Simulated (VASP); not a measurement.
Write the native input for VASP 6.6.1 that does the following.

```yaml
Task: single point
Functional: PBEsol
Dispersion: D4
Potentials_or_basis: VASP PAW PBE potentials, release 64 (Se, W_sv, S)
Cutoff: 400 eV
k_mesh: 12 × 12 × 1
Occupations: gaussian, width 0.04 eV
Spin: no spin polarisation
Dipole_correction: yes
Further_INCAR_settings: ALGO = Normal; EDIFF = 1e-06; NBANDS = 20; NELMDL = -8
```

The structure of WSeS (v_f.b) lies in POSCAR:

```
WSeS
1.0
    3.1573229138      0.0000000000      0.0000000000
   -1.5786614569      2.7343218514      0.0000000000
    0.0000000000      0.0000000000     24.5200000000
Se W S
1 1 1
Direct
    0.3333333333      0.6666666667      0.5562388105
    0.6666666667      0.3333333333      0.6265556222
    0.3333333333      0.6666666667      0.6897464560
```

One way to write it, as run:

INCAR

```
ALGO = Normal
DIPOL = 0.5 0.5 0.624
EDIFF = 1E-6
ENCUT = 400
GGA = PS
GGA_COMPAT = False
IDIPOL = 3
ISIF = 2
ISMEAR = 0
IVDW = 13
LASPH = True
LCHARG = True
LDIPOL = True
LELF = True
LREAL = False
LVACPOTAV = True
LVHAR = True
LWAVE = False
NBANDS = 20
NELM = 120
NELMDL = -8
PREC = Accurate
SIGMA = 0.04
```

KPOINTS

```
k-points
0
Gamma
  12 12 1
```

Potentials or basis: VASP PAW PBE potentials, release 64 (Se, W_sv, S).

Launch:

```bash
$ cat potpaw_PBE.64/Se/POTCAR potpaw_PBE.64/W_sv/POTCAR potpaw_PBE.64/S/POTCAR > POTCAR
$ mpirun -np 1 vasp_std > vasp.out
```

Results of the run:

* Largest force: 0.047 eV/Å
* Band gap on the k mesh: 1.75 eV, indirect (least direct gap 2.06 eV)
* Dispersion energy per atom: -0.189 eV

Caveat: the PAW data sets were made with another functional, which shifts forces and pressure a little; spin-orbit coupling is left out, which moves the levels of the heavy elements.

It took 3.2 min on 1 thread of AMD EPYC 7R43 64-Core Processor (Zen 3), on a shared host, peak memory 0.27 GiB.
